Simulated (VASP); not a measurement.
# LiSi7O15 (a cell with a defect) in VASP: single point with PBE

Aim: the single point of LiSi7O15 (a cell with a defect) with PBE.

All numbers are computed with VASP 6.6.1; they aren't measurements. Logs are shortened: lines on timing, memory, paths and dates and some standing lists are left out, and cuts for length are marked.

### 1 The cell of the first run

The cell holds a defect, 23 atoms: a = 8.726 Å, b = 8.726 Å, c = 7.186 Å, α = 65.69°, β = 65.69°, γ = 48.63°.

### 2 Single point, PBE

INCAR

```
SYSTEM = LiSi7O15
  PREC = Accurate
  ENCUT = 650
  EDIFF = 1E-6
  ISMEAR = -1
  SIGMA = 0.01
  LREAL = .False.
  LASPH = .True.
  NELM = 120
  ALGO = Normal
  ISIF = 2
  LWAVE = .False.
  LCHARG = .True.
  GGA = PE
  LELF = .True.
  LVHAR = .True.
  NELECT = 122.0
  NBANDS = 78
  GGA_COMPAT = .False.
```

KPOINTS

```
regular mesh
0
Gamma
  1 1 1
  0 0 0
```

POSCAR

```
LiSi7O15
1.0
    0.0000000000      5.0813927001      7.0944098689
    5.0813927001      0.0000000000      7.0944098689
    5.0813927001      5.0813927001      0.0000000000
Si Li O
7 1 15
Direct
    0.2419261300      0.2431358471      0.4433989000
    0.7535691441      0.7332235381      0.9605587682
    0.0420437311      0.6971088814      0.1543596021
    0.6860927185      0.0299885054      0.5081752647
    0.4121058425      0.8367675298      0.3635695144
    0.9362922654      0.3094756166      0.8880297065
    0.0155956175     -0.0059933837      0.3017568496
    0.4821722335      0.5992809797      0.8267541787
    0.1249076200      0.2219846746      0.6825839143
    0.5475442323      0.7697853830      0.1327690183
    0.9004331669      0.8772653154      0.3236651298
    0.4684450138      0.1838626824      0.4360400147
    0.8637692722      0.7835838014      1.0396272182
    0.2149815368      0.8239977774      0.4090778228
    0.7249904987      0.3576447106      0.9061582125
    0.0584501696      0.1205579161      0.0806316122
    0.5325338385      0.7131951115      0.5442576906
    0.2912285148      0.0939777634      0.3168711952
    0.9218747232      0.5041680873      0.9055469266
    0.2246042792      0.7121320898      1.0184112074
    0.7978857376      0.1399742964      0.4632987642
    0.0959420398      0.4815970604      0.3223268457
    0.6773693314      0.8995372126      0.7414159128
```

Potentials or basis: VASP PAW PBE potentials, release 64 (Si, Li_sv, O).

The run is started by

```bash
cat potpaw_PBE.64/Si/POTCAR potpaw_PBE.64/Li_sv/POTCAR potpaw_PBE.64/O/POTCAR > POTCAR
mpirun -np 1 vasp_gam > vasp.out
```

OUTCAR:

```text
SYSTEM = LiSi7O15
   PREC = Accurate
   ENCUT = 650
   EDIFF = 1E-6
   ISMEAR = -1
   LREAL = .False.
   LASPH = .True.
   NELM = 120
   ISIF = 2
   GGA = PE
   NELECT = 122.0

 ion  position               nearest neighbor table
   1  0.242  0.243  0.443-   9 1.60  18 1.62  22 1.62  12 1.66   5 3.02
   2  0.754  0.733  0.961-  10 1.61  19 1.61  13 1.63  23 1.65   5 3.09   6 3.10   3 3.14
   3  0.042  0.697  0.154-  20 1.55  22 1.63  13 1.63  11 1.80   7 3.03   2 3.14
   4  0.686  0.030  0.508-  12 1.60  23 1.60  21 1.64  11 1.77   7 2.50
   5  0.412  0.837  0.364-  17 1.56  10 1.66  18 1.67  14 1.68   7 2.92   1 3.02   2 3.09
   6  0.936  0.309  0.888-  15 1.55   9 1.65  16 1.67  19 1.67   7 3.05   2 3.10
   7  0.016  0.994  0.302-  16 1.58  14 1.60  21 1.67  11 1.78   4 2.50   5 2.92   3 3.03   6 3.05

   8  0.482  0.599  0.827-  15 1.83  17 1.87  20 1.89
   9  0.125  0.222  0.683-   1 1.60   6 1.65
  10  0.548  0.770  0.133-   2 1.61   5 1.66
  11  0.900  0.877  0.324-   4 1.77   7 1.78   3 1.80
  12  0.468  0.184  0.436-   4 1.60   1 1.66
  13  0.864  0.784  0.040-   2 1.63   3 1.63
  14  0.215  0.824  0.409-   7 1.60   5 1.68
  15  0.725  0.358  0.906-   6 1.55   8 1.83
  16  0.058  0.121  0.081-   7 1.58   6 1.67
  17  0.533  0.713  0.544-   5 1.56   8 1.87
  18  0.291  0.094  0.317-   1 1.62   5 1.67
  19  0.922  0.504  0.906-   2 1.61   6 1.67
  20  0.225  0.712  0.018-   3 1.55   8 1.89
  21  0.798  0.140  0.463-   4 1.64   7 1.67
  22  0.096  0.482  0.322-   1 1.62   3 1.63
  23  0.677  0.900  0.741-   4 1.60   2 1.65

  LATTYP: Found a body centered tetragonal cell.
 ALAT       =     7.1861744722
 C/A-ratio  =     1.9744607917

  Lattice vectors:

 A1 = (  -5.0813927001,   0.0000000000,   7.0944098689)
 A2 = (   5.0813927001,   0.0000000000,   7.0944098689)
 A3 = (   0.0000000000,   5.0813927001,  -7.0944098689)

Analysis of symmetry for initial positions (statically):
=====================================================================
 Subroutine PRICEL returns:
 Original cell was already a primitive cell.

 Routine SETGRP: Setting up the symmetry group for a
 body centered tetragonal supercell.

 Subroutine GETGRP returns: Found  1 space group operations
 (whereof  1 operations were pure point group operations)
 out of a pool of 16 trial point group operations.

The static configuration has the point symmetry C_1 .

Analysis of symmetry for dynamics (positions and initial velocities):
=====================================================================
 Subroutine PRICEL returns:
 Original cell was already a primitive cell.

 Routine SETGRP: Setting up the symmetry group for a
 body centered tetragonal supercell.

 Subroutine GETGRP returns: Found  1 space group operations
 (whereof  1 operations were pure point group operations)
 out of a pool of 16 trial point group operations.

The dynamic configuration has the point symmetry C_1 .

 Subroutine INISYM returns: Found  1 space group operations
 (whereof  1 operations are pure point group operations),
 and found     1 'primitive' translations

----------------------------------------------------------------------------------------

                                     Primitive cell

  volume of cell :     366.3632

  direct lattice vectors                    reciprocal lattice vectors
     0.000000000  5.081392700  7.094409869    -0.098398221  0.098398221  0.070478026
     5.081392700  0.000000000  7.094409869     0.098398221 -0.098398221  0.070478026
     5.081392700  5.081392700  0.000000000     0.098398221  0.098398221 -0.070478026

  length of vectors
     8.726465674  8.726465674  7.186174472     0.155985806  0.155985806  0.155985806

  position of ions in fractional coordinates (direct lattice)
     0.241926130  0.243135847  0.443398900
     0.753569144  0.733223538  0.960558768
     0.042043731  0.697108881  0.154359602
     0.686092718  0.029988505  0.508175265
     0.412105842  0.836767530  0.363569514
     0.936292265  0.309475617  0.888029706
[... 15 lines left out ...]
     0.095942040  0.481597060  0.322326846
     0.677369331  0.899537213  0.741415913

  ion indices of the primitive-cell ions
   primitive index   ion index
                 1           1
                 2           2
                 3           3
                 4           4
                 5           5
                 6           6
[... 15 lines left out ...]
                22          22
                23          23

----------------------------------------------------------------------------------------

 KPOINTS: regular mesh

Automatic generation of k-mesh.
 Grid dimensions read from file:
 generate k-points for:    1    1    1

 Generating k-lattice:

  Cartesian coordinates                     Fractional coordinates (reciprocal lattice)
    -0.098398221  0.098398221  0.070478026     1.000000000  0.000000000  0.000000000
     0.098398221 -0.098398221  0.070478026     0.000000000  1.000000000  0.000000000
     0.098398221  0.098398221 -0.070478026     0.000000000  0.000000000  1.000000000

  Length of vectors
     0.155985806  0.155985806  0.155985806

  Shift w.r.t. Gamma in fractional coordinates (k-lattice)
     0.000000000  0.000000000  0.000000000

 Subroutine IBZKPT returns following result:
 ===========================================

 Found      1 irreducible k-points:

 Following reciprocal coordinates:
            Coordinates               Weight
  0.000000  0.000000  0.000000      1.000000
   k-points           NKPTS =      1   k-points in BZ     NKDIM =      1   number of bands    NBANDS=     78
   number of dos      NEDOS =    301   number of ions     NIONS =     23
   total plane-waves  NPLWV = 384000
   dimension x,y,z NGX =    80 NGY =   80 NGZ =   60
   dimension x,y,z NGXF=   160 NGYF=  160 NGZF=  120
   ions per type =               7   1  15
   NGX,Y,Z   is equivalent  to a cutoff of  15.24, 15.24, 13.88 a.u.
   NGXF,Y,Z  is equivalent  to a cutoff of  30.48, 30.48, 27.76 a.u.
 SYSTEM =  LiSi7O15
   PREC   = accura    normal or accurate (medium, high low for compatibility)
   ISTART =      0    job   : 0-new  1-cont  2-samecut
   ICHARG =      2    charge: 1-file 2-atom 10-const
   ISPIN  =      1    spin polarized calculation?
   LNONCOLLINEAR =      F non collinear calculations
   LSORBIT =      F    spin-orbit coupling
   LASPH  =      T    aspherical Exc in radial PAW
   ENCUT  =  650.0 eV  47.77 Ry    6.91 a.u.  18.14 18.14 14.94*2*pi/ulx,y,z
   NELM   =    120;   NELMIN=  2; NELMDL= -5     # of ELM steps
   EDIFF  = 0.1E-05   stopping-criterion for ELM
   LREAL  =      F    real-space projection
   EDIFFG = 0.1E-04   stopping-criterion for IOM
   NSW    =      0    number of steps for IOM
   IBRION =     -1    ionic relax: 0-MD 1-quasi-New 2-CG
   NFREE  =      0    steps in history (QN), initial steepest desc. (CG)
   ISIF   =      2    stress and relaxation
   ISYM   =      2    0-nonsym 1-usesym 2-fastsym
   POTIM  = 0.5000    time-step for ionic-motion
   TEBEG  =    0.0;   TEEND  =   0.0 temperature during run
   PSTRESS=    0.0 pullay stress
   NELECT =     122.0000    total number of electrons
   NUPDOWN=      -1.0000    fix difference up-down
   EMIN   =  10.00;   EMAX   =-10.00  energy-range for DOS
   EFERMI =   0.00;   METHOD = LEGACY
   ISMEAR =    -1;   SIGMA  =   0.01  broadening in eV -4-tet -1-fermi 0-gaus
   EFERMI_NEDOS =   21; number of points for ismear=-14 and -15
   IALGO  =     38    algorithm
   IMIX   =      4    mixing-type and parameters
     AMIX     =   0.40;   BMIX     =  1.00
     AMIX_MAG =   1.60;   BMIX_MAG =  1.00
  volume/ion in A,a.u.               =      15.93       107.49
  Fermi-wavevector in a.u.,A,eV,Ry     =   1.134726  2.144320 17.518891  1.287602
  Thomas-Fermi vector in A             =   2.271430
   LORBIT       =      0    0 simple, 1 ext, 2 COOP (PROOUT), +10 PAW based schemes
   GGA     = PE    functional components
   LHFCALC =     F    Hartree Fock is set to
   AEXX    =    0.0000 exact exchange contribution
   IVDW    =     0    specifies the selected vdW correction
   LEPSILON=     F    determine dielectric tensor
   LRPA    =     F    only Hartree local field effects (RPA)
 non-spin polarized calculation
  energy-cutoff  :      650.00
  volume of cell :      366.36
 maximum number of plane-waves:      6849
 NGX is ok and might be reduce to    80

 number of electron     122.0000001 magnetization

 Free energy of the ion-electron system (eV)
  ---------------------------------------------------
  ext. energy  EPLUGINS =         0.00000000
  ---------------------------------------------------
  free energy    TOTEN  =      -171.46520453 eV

  energy without entropy =     -171.46520453  energy(sigma->0) =     -171.46520453

 E-fermi :   0.6883     XC(G=0):  -7.8729

 val. band max:        0.4081239220   @ k =   0.0000   0.0000   0.0000
 cond. band min:       4.1940257550   @ k =   0.0000   0.0000   0.0000
 fundamental gap:      3.7859018331
 Fermi energy:         0.6883140031

 k-point     1 :       0.0000    0.0000    0.0000
  band No.  band energies     occupation
      1     -41.3299      2.00000
      2     -21.1746      2.00000
      3     -19.9518      2.00000
      4     -19.6218      2.00000
      5     -19.5012      2.00000
      6     -19.4416      2.00000
[... 65 lines left out ...]
     72       8.4661      0.00000
     73       8.5767      0.00000
 [bands above 73 left out]

------------------------ aborting loop because EDIFF is reached ----------------------------------------

  FORCE on cell =-STRESS in cart. coord.  units (eV):
  Direction    XX          YY          ZZ          XY          YZ          ZX
  --------------------------------------------------------------------------------------
  -------------------------------------------------------------------------------------
  Total        2.8981086      7.4432287      8.6901291     -0.5327136     -0.2264326      1.5612851
  in kB       12.6739924     32.5506866     38.0036246     -2.3296600     -0.9902338      6.8278033
  external PRESSURE =      27.7427679 kB  Pullay stress =       0.0000000 kB

 VOLUME and BASIS-vectors are now :
 -----------------------------------------------------------------------------
  energy-cutoff  :      650.00
  volume of cell :      366.36
      direct lattice vectors                 reciprocal lattice vectors
     0.000000000  5.081392700  7.094409869    -0.098398221  0.098398221  0.070478026
     5.081392700  0.000000000  7.094409869     0.098398221 -0.098398221  0.070478026
     5.081392700  5.081392700  0.000000000     0.098398221  0.098398221 -0.070478026

 POSITION                                       TOTAL-FORCE (eV/Angst)
 -----------------------------------------------------------------------------------
      3.48855      3.48241      3.44123        -0.008607     -0.017320      0.016679
      8.60677      8.71016     10.54792         0.019621     -0.020215      0.017137
      4.32665      0.99800      5.24385         0.047449     -0.042739     -0.083896
      2.73462      6.06854      5.08017         0.014220     -0.021649     -0.021990
      6.09938      3.94151      8.86002        -0.057524     -0.076924     -0.019196
      6.08499      9.27010      8.83799        -0.056506      0.081827      0.101867
[... 15 lines left out ...]
      4.08505      2.12539      4.09730        -0.000793      0.008117      0.010921
      8.33833      7.20940     11.18722        -0.007991      0.025744     -0.023849
 -----------------------------------------------------------------------------------
    total drift:                               -0.000138      0.000193      0.000427

  FREE ENERGIE OF THE ION-ELECTRON SYSTEM (eV)
  ---------------------------------------------------
  free  energy   TOTEN  =      -171.4652045338 eV

  energy  without entropy=     -171.4652045338  energy(sigma->0) =     -171.46520453
```

Run time: 1.8 min. Hardware: 1 thread of Intel Xeon 8481C, shared host; peak memory 0.74 GiB.

What came out:

```
Free energy   : -171.4652 eV
Largest force : 0.142 eV/Å
```

Forces on the atoms (eV/Å):
```
Si  -0.009 -0.017  0.017
Si   0.020 -0.020  0.017
Si   0.047 -0.043 -0.084
Si   0.014 -0.022 -0.022
Si  -0.058 -0.077 -0.019
Si  -0.057  0.082  0.102
Si  -0.020  0.025 -0.018
Li   0.001 -0.013  0.012
O    0.050 -0.005 -0.007
O    0.053  0.028  0.027
O    0.003 -0.020 -0.007
O   -0.014  0.000 -0.025
O   -0.015  0.034 -0.004
O    0.001 -0.029  0.054
O    0.027 -0.054 -0.072
O    0.004 -0.031 -0.001
O    0.019  0.088 -0.046
O   -0.009  0.016  0.009
O   -0.015 -0.006 -0.008
O   -0.042  0.024  0.063
O    0.010  0.007  0.025
O   -0.001  0.008  0.011
O   -0.008  0.026 -0.024
```

Caveat: the k points lie up to 0.98 Å⁻¹ apart, too coarse for converged energies, forces and pressures; the cell carries a net charge on a neutralising background, which shifts energy and pressure; the cell is charged against a uniform background, so pressure and absolute levels hang on convention.
